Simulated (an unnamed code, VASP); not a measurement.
# Pt4C: VASP beside the unnamed code

INCAR

```
PREC = Accurate
ENCUT = 520
EDIFF = 1E-6
ISMEAR = 0
SIGMA = 0.1
LREAL = False
LASPH = True
NELM = 200
ALGO = Normal
ISIF = 2
LWAVE = False
LCHARG = True
ISPIN = 2
MAGMOM = 0 0 0 0 2
LORBIT = 11
LMAXMIX = 4
LDIPOL = True
IDIPOL = 3
DIPOL = 0.5 0.5 0.316
GGA = PS
LELF = True
LVHAR = True
LVACPOTAV = True
NBANDS = 34
GGA_COMPAT = False
NELMDL = -8
```

Contents of KPOINTS:

```
Automatic mesh
0
Gamma
  10 7 1
```

The input POSCAR:

```
Pt4C
1.0
    2.7704032196      0.0000000000      0.0000000000
    0.0000000000      3.9179418064      0.0000000000
    0.0000000000      0.0000000000     21.0969749094
Pt C
4 1
Direct
    0.5000000000      0.5000000000      0.1896006426
    0.0000000000      0.0000000000      0.2552594214
    0.5000000000      0.5000000000      0.3256256435
    0.0000000000      0.0000000000      0.3837979115
    0.0000000000      0.5000000000      0.4240880481
```

Input for the unnamed code:

```yaml
crystal:
  lattice:
    - [2.7704032196, 0.0, 0.0]
    - [0.0, 3.9179418064, 0.0]
    - [0.0, 0.0, 21.0969749094]
  atoms:
    - { symbol: Pt, position: [0.5, 0.5, 0.1896006426] }
    - { symbol: Pt, position: [0.0, 0.0, 0.2552594214] }
    - { symbol: Pt, position: [0.5, 0.5, 0.3256256435] }
    - { symbol: Pt, position: [0.0, 0.0, 0.3837979115] }
    - { symbol: C, position: [0.0, 0.5, 0.4240880481], spin: 2.0 }
basis:
  ecutwfc: 420
kpoints:
  mp_grid: { grid: [10, 7, 1] }
hamiltonian:
  xc: pbesol
  pseudopotentials: { kind: paw, paw: { folder: soft_1 } }
scf:
  occupations: { method: gaussian, width: 0.1 }
output:
  forces: true
  eigenvalues: true
  populations: true
magnetization:
  spin_polarized: true
efield:
  axis: 3
  dipole_correction: true
  ramp_width: 0.04
```

Alike in both runs: task single point; functional PBEsol; k mesh 10 × 7 × 1; occupations gaussian, width 0.1 eV; collinear spin.

```csv
,VASP,unnamed code
version,VASP 6.6.1,unnamed code
potentials or method,"VASP PAW PBE potentials, release 64 (Pt, C)","scalar-relativistic, plane waves, PAW"
plane-wave cutoff (eV),520,420
valence electrons in the cell,44,76
```

```tsv
	VASP	unnamed code	unnamed code less VASP
gap on the k mesh at the Fermi level (eV)	none	none	-
rms of the force components (eV/Å)	1.166	1.174	+0.0088
net moment per atom (μB)	0.00	0.00	0.000
work function, face that differs most (eV)	5.97	5.97	-0.005
```

VASP's potentials were made for PBE, not for PBEsol, and the unnamed code warns of the same on its side. Atom by atom the forces differ by 0.011 eV/Å (rms over components). A gap of «none» marks a metal or a gap that the smearing closes. VASP's potentials hold 44 valence electrons a cell and the unnamed code's 76, so a difference there can come from the potentials and not from the codes. The unnamed code's warnings: seeded moment not kept.

Neither program's run includes spin-orbit coupling.

Run times:

|  | VASP | unnamed code |
| --- | --- | --- |
| wall time | not given | 68 s |
| run on | 1 core | 1 thread |
| processor | Intel Xeon Platinum 8259CL (Skylake/Cascade Lake) | Arm Neoverse V2 |
| launch command | `mpirun -np 1 vasp_std > vasp.out` | `dft run input.yaml --threads 1 --pin off --max-ram 3072MiB --backend cpu --events-out ev --progress --plain --runs-dir out` |

Each run was timed once on a shared host, so it is rough. A run may also have computed things that aren't shown. The unnamed code was a development build.
